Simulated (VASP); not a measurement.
Runs of VASP 6.6.1 on La. The structure is that of space group P6/mmm (No. 191), or close to it. The cells are those of the table. This isn't the form of La at room conditions, which is double hcp.

```csv
cell,k mesh,gap on the mesh (eV),pressure (GPa)
"a = 5.980, b = 5.980, c = 3.628 Å, angles 90.0, 90.0, 120.0°, 3 atoms",6 × 6 × 9,none,0.1
"a = 5.980, b = 5.980, c = 3.628 Å, angles 90.0, 90.0, 120.0°, 3 atoms",7 × 7 × 10,none,0.1
"a = 5.899, b = 5.899, c = 3.579 Å, angles 90.0, 90.0, 120.0°, 3 atoms",7 × 7 × 10,none,1.2
"a = 5.730, b = 5.730, c = 3.476 Å, angles 90.0, 90.0, 120.0°, 3 atoms",7 × 7 × 10,none,(a)
"a = 5.816, b = 5.816, c = 3.528 Å, angles 90.0, 90.0, 120.0°, 3 atoms",7 × 7 × 10,none,2.5
```

Alike in all rows: task single point; level r2SCAN; potentials or basis VASP PAW PBE potentials, release 64 (La); no spin polarisation; cutoff (eV) 550; smearing fermi-dirac 0.1 eV.

Problem. Estimate the missing entries.

Solution. (a) 3.9.

Caveats: the PAW data sets were made with another functional, which shifts forces and pressure a little; spin-orbit coupling is left out, which moves the levels of the heavy elements; the cell stands under pressure (at least some runs).

A k mesh can miss the band edges, and the runs leave out spin-orbit coupling on La.

A gap of «none» marks levels without a gap at the run's occupations.

Time and hardware: 5 timed runs behind this (r2SCAN single point; inputs of 3 atoms) needed 18 to 25 min of wall time each (median 21 min), on one MPI rank of virtual AMD Turin. Launch command: `mpirun -np 1 vasp_std > vasp.out`. The hosts were shared, so the times are rough.
